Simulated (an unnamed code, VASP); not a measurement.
# Two plane-wave programs on HfS2

Contents of INCAR:

```
SYSTEM = HfS2
PREC = Accurate ; ENCUT = 400
EDIFF = 1E-6 ; ISMEAR = 0
SIGMA = 0.05 ; LREAL = .FALSE.
LASPH = .TRUE. ; NELM = 120
ALGO = Normal ; ISIF = 2
LWAVE = .FALSE. ; LCHARG = .FALSE.
LDIPOL = .TRUE. ; IDIPOL = 3
DIPOL = 0.5 0.5 0.535 ; GGA = PE
IVDW = 12 ; NBANDS = 18
GGA_COMPAT = .FALSE. ; NELMDL = -8
```

The input KPOINTS:

```
Automatic mesh
0
G
  9 9 1
  0 0 0
```

File POSCAR:

```
HfS2
1.0
    3.6527207741      0.0000000000      0.0000000000
   -1.8263603871      3.1633489833      0.0000000000
    0.0000000000      0.0000000000     23.9947268877
Hf S
1 2
Direct
    1.0000000000      1.0000000000      0.5350871346
    0.6666666667      0.3333333333      0.5957445131
    0.3333333333      0.6666666667      0.4744297560
```

Input for the unnamed code:

```yaml
crystal:
  lattice:
    - [3.6527207741, 0.0, 0.0]
    - [-1.8263603871, 3.1633489833, 0.0]
    - [0.0, 0.0, 23.9947268877]
  atoms:
    - { symbol: Hf, position: [1.0, 1.0, 0.5350871346] }
    - { symbol: S, position: [0.6666666667, 0.3333333333, 0.5957445131] }
    - { symbol: S, position: [0.3333333333, 0.6666666667, 0.474429756] }
basis:
  ecutwfc: 420
kpoints:
  mp_grid: { grid: [9, 9, 1] }
hamiltonian:
  xc: pbe
  dispersion: d3bj
scf:
  occupations: { method: gaussian, width: 0.05 }
output:
  forces: true
  eigenvalues: true
efield:
  axis: 3
  dipole_correction: true
  ramp_width: 0.04
```

Alike in both runs: task single point; functional PBE; dispersion D3(BJ); k mesh 9 × 9 × 1; occupations gaussian, width 0.05 eV; no spin polarisation.

|  | VASP | unnamed code |
| --- | --- | --- |
| version | VASP 6.6.1 | unnamed code |
| potentials or method | VASP PAW PBE potentials, release 64 (Hf_pv, S), cutoff 400 eV | scalar-relativistic, plane waves, PAW |
| valence electrons in the cell | 22 | 38 |

The unnamed code gave:

- gap on the k mesh at the Fermi level (eV): 1.30
- least direct gap on the mesh (eV): 2.07
- rms of the force components (eV/Å): 0.086

Task: Which values does VASP return?

Result: gap on the k mesh at the Fermi level (eV): 1.32; least direct gap on the mesh (eV): 2.09; rms of the force components (eV/Å): 0.116.

Atom by atom the forces differ by 0.030 eV/Å (rms over components). VASP's potentials hold 22 valence electrons a cell and the unnamed code's 38, so a difference there can come from the potentials and not from the codes.

Neither program's run includes spin-orbit coupling.

Time and hardware:

- unnamed code: 4 s of wall time on 1 thread of an Intel Xeon 6975P-C (Granite Rapids), started by `dft run input.yaml --threads 1 --pin off --max-ram 3072MiB --backend cpu --events-out ev --progress --plain --runs-dir out`.

Each run was timed once on a shared host, so it is rough. A time includes anything else that the run computed. The unnamed code was a development build.
